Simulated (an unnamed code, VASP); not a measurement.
TiAl3: VASP beside the unnamed code

```
CELL_PARAMETERS angstrom
-1.91089 1.91089 4.26670
1.91089 -1.91089 4.26670
1.91089 1.91089 -4.26670
ATOMIC_POSITIONS crystal
Ti 0.00000 0.00000 0.00000
Al 0.50000 0.50000 0.00000
Al 0.75000 0.25000 0.50000
Al 0.25000 0.75000 0.50000
```

Alike in both runs: functional PBEsol; k mesh 16 × 16 × 16; occupations fermi-dirac, width 0.15 eV; no spin polarisation.

The unnamed code relaxed the structure, and its values are those at the end. VASP's run is a single point on that final structure, the one shown.

|  | VASP | unnamed code |
| --- | --- | --- |
| version | VASP 6.6.1 | unnamed code |
| potentials or method | VASP PAW PBE potentials, release 64 (Ti_sv, Al) | scalar-relativistic, plane waves, PAW |
| plane-wave cutoff (eV) | 520 | 420 |
| valence electrons in the cell | 21 | 21 |

|  | VASP | unnamed code | unnamed code less VASP |
| --- | --- | --- | --- |
| gap on the k mesh at the Fermi level (eV) | none | none | - |
| pressure (GPa) | 0.1 | 0.0 | -0.11 |

VASP's potentials were made for PBE, not for PBEsol, and the unnamed code warns of the same on its side. A gap of «none» marks a metal or a gap that the smearing closes.

How long it took:

- unnamed code: 13 s of wall time on 4 threads of an Intel Xeon 6975P-C (Granite Rapids), started by `dft run input.yaml --threads 4 --pin off --max-ram 10240MiB --backend cpu --events-out ev --progress --plain --runs-dir out`.

Each time is that of a single run on a shared host, so it is rough. The unnamed code's time covers its whole relaxation, of 4 steps. The unnamed code was a development build.
